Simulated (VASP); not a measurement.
Si2W:

```
Si W
1.0
     4.49790    0.00000    0.00000
    -2.24895    3.89529    0.00000
     0.00000    0.00000    2.68425
Si W
2 1
Direct
  0.33333 0.66667 0.00000
  0.66667 0.33333 0.00000
  0.00000 0.00000 0.00000
```

The cell was generated, and may not be a known phase.

```yaml
Program: VASP 6.6.1
Task: relaxation of cell and atoms
Functional: PBE
Potentials_or_basis: VASP PAW PBE potentials, release 64 (Si, W_sv)
Cutoff: 500 eV
k_mesh: 6 × 6 × 6
Occupations: gaussian, width 0.1 eV
Spin: no spin polarisation
```

At the start: pressure -1.0 GPa; volume 15.68 Å³/atom.

Problem. How do energy, volume and symmetry change on relaxing?

Solution. Over 6 steps the energy falls by 62.2 meV/atom and the volume is 15.39 Å³/atom (-1.8 %); space group P6/mmm (No. 191, to 0.1 Å) before and after.

The path:
```
step  energy change (eV)  largest force (eV/Å)  pressure (GPa)  volume (Å³)
   1              0.0000                0.0000           -0.98        47.03
   2             -0.1467                0.0000            0.08        46.22
   3             -0.1853                0.0000           -1.11        46.47
   4             -0.1853                0.0000           -1.19        46.49
   5             -0.1847                0.0000            1.53        45.77
   6             -0.1865                0.0000            0.01        46.16
```

Final structure:
```
Si W
1.0
     4.57804    0.00000    0.00000
    -2.28902    3.96470    0.00000
     0.00000    0.00000    2.54344
Si W
2 1
Direct
  0.33333 0.66667 0.00000
  0.66667 0.33333 0.00000
  0.00000 0.00000 0.00000
```

Caveat: the k points lie up to 0.41 Å⁻¹ apart in the final cell, too coarse for converged energies and pressures of a metal.

The PBE cell relaxation behind this (3 atoms in its input) took 93 s (wall time) on one MPI rank of Intel Xeon (Emerald Rapids). The command was `mpirun -np 1 vasp_std > vasp.out`. The host was shared, so the time is rough.
